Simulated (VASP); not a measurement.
# NaI in VASP: single point with r2SCAN

Aim: the single point of NaI with r2SCAN.

All numbers are computed with VASP 6.6.1; they aren't measurements. Logs are shortened: lines on timing, memory, paths and dates and some standing lists are left out, and cuts for length are marked.

**1. The cell of the first run**

The cell holds a slab with vacuum, 6 atoms: a = 4.577 Å, b = 4.577 Å, c = 22.473 Å, α = 90.00°, β = 90.00°, γ = 90.00°.

**2. Single point, r2SCAN**

File POSCAR:

```
NaI
1.0
    4.5769607733      0.0000000000      0.0000000000
    0.0000000000      4.5769607733      0.0000000000
    0.0000000000      0.0000000000     22.4728000000
Na I
3 3
Direct
    0.0000000000      0.0000000000      0.3559859030
    0.5000000000      0.5000000000      0.5006079302
    1.0000000000      0.0000000000      0.6374894341
    0.5000000000      0.5000000000      0.3559859030
    0.0000000000      1.0000000000      0.4981670415
    0.5000000000      0.5000000000      0.6454530972
```

File INCAR.step1:

```
SYSTEM = NaI
PREC = Accurate ; ENCUT = 440
ISMEAR = -1 ; SIGMA = 0.1
LREAL = .FALSE. ; LASPH = .TRUE.
NELM = 120 ; LDIPOL = .TRUE.
IDIPOL = 3 ; DIPOL = 0.5 0.5 0.499
NBANDS = 30 ; GGA = PE
ALGO = Normal ; EDIFF = 1E-5
LWAVE = .TRUE. ; LCHARG = .FALSE.
GGA_COMPAT = .FALSE. ; NELMDL = -8
```

File INCAR.step2:

```
SYSTEM = NaI
PREC = Accurate ; ENCUT = 440
EDIFF = 1E-6 ; ISMEAR = -1
SIGMA = 0.1 ; LREAL = .FALSE.
LASPH = .TRUE. ; NELM = 120
ALGO = Normal ; ISIF = 2
LWAVE = .FALSE. ; LCHARG = .FALSE.
LDIPOL = .TRUE. ; IDIPOL = 3
DIPOL = 0.5 0.5 0.499 ; METAGGA = R2SCAN
LMIXTAU = .TRUE. ; NBANDS = 30
ISTART = 1 ; GGA_COMPAT = .FALSE.
```

File KPOINTS:

```
Automatic mesh
0
G
  3 3 1
  0 0 0
```

Potentials or basis: VASP PAW PBE potentials, release 64 (Na_pv, I).

The run is started by

```
$ cat potpaw_PBE.64/Na_pv/POTCAR potpaw_PBE.64/I/POTCAR > POTCAR
$ cp INCAR.step1 INCAR
$ mpirun -np 1 vasp_std > vasp.out
$ cp INCAR.step2 INCAR
$ mpirun -np 1 vasp_std > vasp.out
```

OUTCAR:

```text
SYSTEM = NaI
   PREC = Accurate
   ENCUT = 440
   EDIFF = 1E-6
   ISMEAR = -1
   LREAL = .FALSE.
   LASPH = .TRUE.
   NELM = 120
   ISIF = 2
   METAGGA = R2SCAN
   ISTART = 1

 ion  position               nearest neighbor table
   1  0.000  0.000  0.356-
   2  0.500  0.500  0.501-
   3  0.000  0.000  0.637-   5 3.13
   4  0.500  0.500  0.356-
   5  0.000  0.000  0.498-   3 3.13
   6  0.500  0.500  0.645-

  LATTYP: Found a simple tetragonal cell.
 ALAT       =     4.5769607733
 C/A-ratio  =     4.9099830899

  Lattice vectors:

 A1 = (   4.5769607733,   0.0000000000,   0.0000000000)
 A2 = (   0.0000000000,   4.5769607733,   0.0000000000)
 A3 = (   0.0000000000,   0.0000000000,  22.4728000000)

Analysis of symmetry for initial positions (statically):
=====================================================================
 Subroutine PRICEL returns:
 Original cell was already a primitive cell.

 Routine SETGRP: Setting up the symmetry group for a
 simple tetragonal supercell.

 Subroutine GETGRP returns: Found  8 space group operations
 (whereof  8 operations were pure point group operations)
 out of a pool of 16 trial point group operations.

The static configuration has the point symmetry C_4v.

Analysis of symmetry for dynamics (positions and initial velocities):
=====================================================================
 Subroutine PRICEL returns:
 Original cell was already a primitive cell.

 Routine SETGRP: Setting up the symmetry group for a
 simple tetragonal supercell.

 Subroutine GETGRP returns: Found  8 space group operations
 (whereof  8 operations were pure point group operations)
 out of a pool of 16 trial point group operations.

The dynamic configuration has the point symmetry C_4v.

 Subroutine INISYM returns: Found  8 space group operations
 (whereof  8 operations are pure point group operations),
 and found     1 'primitive' translations

----------------------------------------------------------------------------------------

                                     Primitive cell

  volume of cell :     470.7730

  direct lattice vectors                    reciprocal lattice vectors
     4.576960773  0.000000000  0.000000000     0.218485595  0.000000000  0.000000000
     0.000000000  4.576960773  0.000000000     0.000000000  0.218485595  0.000000000
     0.000000000  0.000000000 22.472800000     0.000000000  0.000000000  0.044498238

  length of vectors
     4.576960773  4.576960773 22.472800000     0.218485595  0.218485595  0.044498238

  position of ions in fractional coordinates (direct lattice)
     0.000000000  0.000000000  0.355985903
     0.500000000  0.500000000  0.500607930
     0.000000000  0.000000000  0.637489434
     0.500000000  0.500000000  0.355985903
     0.000000000  0.000000000  0.498167041
     0.500000000  0.500000000  0.645453097

  ion indices of the primitive-cell ions
   primitive index   ion index
                 1           1
                 2           2
                 3           3
                 4           4
                 5           5
                 6           6

----------------------------------------------------------------------------------------

 KPOINTS: Automatic mesh

Automatic generation of k-mesh.
 Grid dimensions read from file:
 generate k-points for:    3    3    1

 Generating k-lattice:

  Cartesian coordinates                     Fractional coordinates (reciprocal lattice)
     0.072828532  0.000000000  0.000000000     0.333333333  0.000000000  0.000000000
     0.000000000  0.072828532  0.000000000     0.000000000  0.333333333  0.000000000
     0.000000000  0.000000000  0.044498238     0.000000000  0.000000000  1.000000000

  Length of vectors
     0.072828532  0.072828532  0.044498238

  Shift w.r.t. Gamma in fractional coordinates (k-lattice)
     0.000000000  0.000000000  0.000000000

 Subroutine IBZKPT returns following result:
 ===========================================

 Found      3 irreducible k-points:

 Following reciprocal coordinates:
            Coordinates               Weight
  0.000000  0.000000  0.000000      1.000000
  0.333333  0.000000  0.000000      4.000000
  0.333333  0.333333  0.000000      4.000000
   k-points           NKPTS =      3   k-points in BZ     NKDIM =      3   number of bands    NBANDS=     30
   number of dos      NEDOS =    301   number of ions     NIONS =      6
   total plane-waves  NPLWV = 163840
   dimension x,y,z NGX =    32 NGY =   32 NGZ =  160
   dimension x,y,z NGXF=    64 NGYF=   64 NGZF=  320
   ions per type =               3   3
   NGX,Y,Z   is equivalent  to a cutoff of  11.62, 11.62, 11.84 a.u.
   NGXF,Y,Z  is equivalent  to a cutoff of  23.25, 23.25, 23.67 a.u.
 SYSTEM =  NaI
   PREC   = accura    normal or accurate (medium, high low for compatibility)
   ISTART =      1    job   : 0-new  1-cont  2-samecut
   ICHARG =      0    charge: 1-file 2-atom 10-const
   ISPIN  =      1    spin polarized calculation?
   LNONCOLLINEAR =      F non collinear calculations
   LSORBIT =      F    spin-orbit coupling
   LASPH  =      T    aspherical Exc in radial PAW
   ENCUT  =  440.0 eV  32.34 Ry    5.69 a.u.   7.83  7.83 38.44*2*pi/ulx,y,z
   NELM   =    120;   NELMIN=  2; NELMDL=  0     # of ELM steps
   EDIFF  = 0.1E-05   stopping-criterion for ELM
   LREAL  =      F    real-space projection
   EDIFFG = 0.1E-04   stopping-criterion for IOM
   NSW    =      0    number of steps for IOM
   IBRION =     -1    ionic relax: 0-MD 1-quasi-New 2-CG
   NFREE  =      0    steps in history (QN), initial steepest desc. (CG)
   ISIF   =      2    stress and relaxation
   ISYM   =      2    0-nonsym 1-usesym 2-fastsym
   POTIM  = 0.5000    time-step for ionic-motion
   TEBEG  =    0.0;   TEEND  =   0.0 temperature during run
   PSTRESS=    0.0 pullay stress
   NELECT =      42.0000    total number of electrons
   NUPDOWN=      -1.0000    fix difference up-down
   EMIN   =  10.00;   EMAX   =-10.00  energy-range for DOS
   EFERMI =   0.00;   METHOD = LEGACY
   ISMEAR =    -1;   SIGMA  =   0.10  broadening in eV -4-tet -1-fermi 0-gaus
   EFERMI_NEDOS =   21; number of points for ismear=-14 and -15
   IALGO  =     38    algorithm
   IMIX   =      4    mixing-type and parameters
     AMIX     =   0.40;   BMIX     =  1.00
     AMIX_MAG =   1.60;   BMIX_MAG =  1.00
  volume/ion in A,a.u.               =      78.46       529.49
  Fermi-wavevector in a.u.,A,eV,Ry     =   0.731511  1.382355  7.280587  0.535108
  Thomas-Fermi vector in A             =   1.823746
   LORBIT       =      0    0 simple, 1 ext, 2 COOP (PROOUT), +10 PAW based schemes
   METAGGA = R2SCAN    functional components
   LHFCALC =     F    Hartree Fock is set to
   AEXX    =    0.0000 exact exchange contribution
   IVDW    =     0    specifies the selected vdW correction
   LEPSILON=     F    determine dielectric tensor
   LRPA    =     F    only Hartree local field effects (RPA)
 non-spin polarized calculation
  energy-cutoff  :      440.00
  volume of cell :      470.77
 maximum number of plane-waves:      9878
 NGX is ok and might be reduce to    32

 number of electron      42.0000006 magnetization

 dipolmoment           0.000000      0.000000      0.041856 electrons x Angstroem

 Free energy of the ion-electron system (eV)
  ---------------------------------------------------
  ext. energy  EPLUGINS =         0.00000000
  ---------------------------------------------------
  free energy    TOTEN  =       -92.86782956 eV

  energy without entropy =      -92.86782956  energy(sigma->0) =      -92.86782956

 E-fermi :  -0.9154     XC(G=0):  -3.7864

 val. band max:       -3.2661305186   @ k =   0.0000   0.0000   0.0000
 cond. band min:       1.2385504879   @ k =   0.0000   0.0000   0.0000
 fundamental gap:      4.5046810065
 Fermi energy:        -0.9154267037

 k-point     1 :       0.0000    0.0000    0.0000
  band No.  band energies     occupation
      1     -26.7883      2.00000
      2     -26.7576      2.00000
      3     -26.7576      2.00000
      4     -26.6306      2.00000
      5     -26.6024      2.00000
      6     -26.6024      2.00000
      7     -26.4097      2.00000
      8     -26.4097      2.00000
      9     -26.4012      2.00000
     10     -14.4549      2.00000
     11     -14.2017      2.00000
     12     -14.0769      2.00000
     13      -4.8556      2.00000
     14      -4.0796      2.00000
     15      -3.8325      2.00000
     16      -3.8325      2.00000
     17      -3.4957      2.00000
     18      -3.4957      2.00000
     19      -3.4562      2.00000
     20      -3.2661      2.00000
     21      -3.2661      2.00000
     22       1.2386      0.00000
     23       1.8502      0.00000
     24       2.3910      0.00000
     25       2.8188      0.00000
     26       3.0671      0.00000
     27       3.2952      0.00000
     28       3.7778      0.00000
     29       3.7822      0.00000
     30       4.7995      0.00000

 k-point     2 :       0.3333    0.0000    0.0000
  band No.  band energies     occupation
      1     -26.7882      2.00000
      2     -26.7596      2.00000
      3     -26.7573      2.00000
      4     -26.6304      2.00000
      5     -26.6044      2.00000
      6     -26.6021      2.00000
      7     -26.4118      2.00000
      8     -26.4094      2.00000
      9     -26.4011      2.00000
     10     -14.3095      2.00000
     11     -14.1319      2.00000
     12     -14.0179      2.00000
     13      -4.9789      2.00000
     14      -4.9173      2.00000
     15      -4.4991      2.00000
     16      -4.1156      2.00000
     17      -3.6405      2.00000
     18      -3.5670      2.00000
     19      -3.5006      2.00000
     20      -3.4275      2.00000
     21      -3.3005      2.00000
     22       2.4122      0.00000
     23       2.7143      0.00000
     24       2.8363      0.00000
     25       3.4478      0.00000
     26       3.7202      0.00000
     27       4.0057      0.00000
     28       4.4546      0.00000
     29       4.7377      0.00000
     30       4.8734      0.00000

 k-point     3 :       0.3333    0.3333    0.0000
  band No.  band energies     occupation
      1     -26.7881      2.00000
      2     -26.7591      2.00000
      3     -26.7590      2.00000
      4     -26.6303      2.00000
      5     -26.6039      2.00000
      6     -26.6038      2.00000
      7     -26.4113      2.00000
      8     -26.4111      2.00000
      9     -26.4010      2.00000
     10     -14.2139      2.00000
     11     -14.0688      2.00000
     12     -13.9492      2.00000
     13      -4.7927      2.00000
     14      -4.7327      2.00000
     15      -4.6901      2.00000
     16      -4.3004      2.00000
     17      -4.2707      2.00000
     18      -3.9371      2.00000
     19      -3.9352      2.00000
     20      -3.6257      2.00000
     21      -3.5268      2.00000
     22       2.6254      0.00000
     23       2.9270      0.00000
     24       3.1478      0.00000
     25       3.6336      0.00000
     26       3.8039      0.00000
     27       4.0486      0.00000
     28       4.2565      0.00000
     29       4.5818      0.00000
     30       4.7702      0.00000

------------------------ aborting loop because EDIFF is reached ----------------------------------------

 vacuum level on the upper side and lower side of the slab       (xc-potential included)         0.193        -0.164

  FORCE on cell =-STRESS in cart. coord.  units (eV):
  Direction    XX          YY          ZZ          XY          YZ          ZX
  --------------------------------------------------------------------------------------
  -------------------------------------------------------------------------------------
  Total       -0.8125197     -0.8125197     -0.0706696      0.0000000      0.0000000     -0.0000000
  in kB       -2.7652404     -2.7652404     -0.2405093      0.0000000      0.0000000     -0.0000000
  external PRESSURE =      -1.9236634 kB  Pullay stress =       0.0000000 kB

 VOLUME and BASIS-vectors are now :
 -----------------------------------------------------------------------------
  energy-cutoff  :      440.00
  volume of cell :      470.77
      direct lattice vectors                 reciprocal lattice vectors
     4.576960773  0.000000000  0.000000000     0.218485595  0.000000000  0.000000000
     0.000000000  4.576960773  0.000000000     0.000000000  0.218485595  0.000000000
     0.000000000  0.000000000 22.472800000     0.000000000  0.000000000  0.044498238

 POSITION                                       TOTAL-FORCE (eV/Angst)
 -----------------------------------------------------------------------------------
      0.00000      0.00000      8.00000         0.000000      0.000000      0.116643
      2.28848      2.28848     11.25006        -0.000000     -0.000000     -0.001831
      0.00000      0.00000     14.32617        -0.000000      0.000000      0.014743
      2.28848      2.28848      8.00000        -0.000000     -0.000000     -0.112270
      0.00000      0.00000     11.19521        -0.000000      0.000000     -0.008381
      2.28848      2.28848     14.50514        -0.000000      0.000000     -0.008904
 -----------------------------------------------------------------------------------
    total drift:                                0.000000     -0.000000     -0.021513

  FREE ENERGIE OF THE ION-ELECTRON SYSTEM (eV)
  ---------------------------------------------------
  free  energy   TOTEN  =       -92.8678295587 eV

  energy  without entropy=      -92.8678295583  energy(sigma->0) =      -92.86782956

 vacuum level on the upper side and lower side of the slab         3.031         2.665
```

It took 3.8 min on 1 thread of Intel Xeon 8481C, shared host; peak memory 0.43 GiB.

Results:

| Property | Result |
| --- | --- |
| Free energy | -92.8678 eV |
| Largest force | 0.117 eV/Å |
| Band gap on the k mesh | 4.50 eV |

Forces on the atoms (eV/Å):
```
Na   0.000  0.000  0.117
Na   0.000  0.000 -0.002
Na   0.000  0.000  0.015
I    0.000  0.000 -0.112
I    0.000  0.000 -0.008
I    0.000  0.000 -0.009
```

Caveat: the k points lie up to 0.46 Å⁻¹ apart; the PAW data sets were made with another functional, which shifts forces and pressure a little; spin-orbit coupling is left out, which moves the levels of the heavy elements.
